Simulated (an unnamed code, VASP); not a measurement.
# Cl in VASP and in the unnamed code

```
Cl
1.0
     3.12524   -2.00725    0.00000
     3.12524    2.00725    0.00000
     0.00000    0.00000    8.14656
Cl
4
Direct
  0.87564 0.12436 0.60748
  0.12436 0.87564 0.39252
  0.62436 0.37564 0.10748
  0.37564 0.62436 0.89252
```

Alike in both runs: task single point; functional PBEsol; k mesh 6 × 6 × 2; occupations fermi-dirac, width 0.5 eV; no spin polarisation.

|  | VASP | unnamed code |
| --- | --- | --- |
| version | VASP 6.6.1 | unnamed code |
| potentials or method | VASP PAW PBE potentials, release 64 (Cl) | plane waves |
| plane-wave cutoff (eV) | 520 | 420 |
| valence electrons in the cell | 28 | 28 |

|  | VASP | unnamed code | unnamed code less VASP |
| --- | --- | --- | --- |
| pressure (GPa) | 1.3 | 1.7 | +0.36 |
| traceless stress, the component that is largest in VASP (GPa) | 1.15 | 1.55 | +0.396 |
| rms of the force components (eV/Å) | 0.312 | 0.406 | +0.0935 |

VASP's potentials were made for PBE, not for PBEsol. Atom by atom the forces differ by 0.094 eV/Å (rms over components). With one functional, cell and mesh, what is left measures potentials, basis and numerics.

Run times:

|  | VASP | unnamed code |
| --- | --- | --- |
| wall time | not given | 0.74 s |
| run on | 1 core | 4 threads |
| processor | Intel Xeon Platinum 8259CL (Skylake/Cascade Lake) | Arm Neoverse V2 |
| launch command | `mpirun -np 1 vasp_std > vasp.out` | `dft run input.yaml --threads 4 --pin off --max-ram 5529MiB --backend cpu --events-out ev --progress --plain --runs-dir out` |

Each time is that of a single run on a shared host, so it is rough. A run may also have computed things that aren't shown. The unnamed code was a development build.
